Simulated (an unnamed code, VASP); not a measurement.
Lu2N: VASP beside the unnamed code

```
Lu N
1.0
     0.00000    4.76126    4.76126
     4.76126    0.00000    4.76126
     4.76126    4.76126    0.00000
Lu N
8 4
Direct
  0.88028 0.35915 0.88028
  0.35915 0.88028 0.88028
  0.36972 0.36972 0.36972
  0.89085 0.36972 0.36972
  0.36972 0.89085 0.36972
  0.36972 0.36972 0.89085
  0.88028 0.88028 0.88028
  0.88028 0.88028 0.35915
  0.62500 0.12500 0.12500
  0.12500 0.62500 0.12500
  0.12500 0.12500 0.62500
  0.12500 0.12500 0.12500
```

Alike in both runs: functional PBEsol; k mesh 4 × 4 × 4; occupations gaussian, width 0.1 eV; no spin polarisation.

The unnamed code relaxed the structure, and its values are those at the end. VASP's run is a single point on that final structure, the one shown.

|  | VASP | unnamed code |
| --- | --- | --- |
| version | VASP 6.6.1 | unnamed code |
| potentials or method | VASP PAW PBE potentials, release 64 (Lu, N) | scalar-relativistic, plane waves, PAW |
| plane-wave cutoff (eV) | 600 | 420 |
| valence electrons in the cell | 220 | 220 |

```csv
,VASP,unnamed code,unnamed code less VASP
gap on the k mesh at the Fermi level (eV),none,none,-
pressure (GPa),0.5,0.0,-0.52
rms of the force components (eV/Å),0.027,0.001,-0.0262
```

VASP's potentials were made for PBE, not for PBEsol. A gap of «none» marks a metal or a gap that the smearing closes. With one functional, cell and mesh, what is left measures potentials, basis and numerics.

Spin-orbit coupling is off throughout.

Run times:

|  | VASP | unnamed code |
| --- | --- | --- |
| wall time | not given | 7.3 s |
| run on | 1 core | 8 threads |
| processor | virtual AMD Turin | AMD EPYC 9R45 (Zen 5) |
| launch command | `mpirun -np 1 vasp_std > vasp.out` | `dft run input.yaml --threads 8 --pin off --max-ram 14336MiB --backend cpu --events-out ev --progress --plain --runs-dir out` |

Each run was timed once on a host shared with other jobs, which can slow it. The unnamed code's time covers its whole relaxation, of 7 steps. The unnamed code was a development build. These times show the scale of the cost.
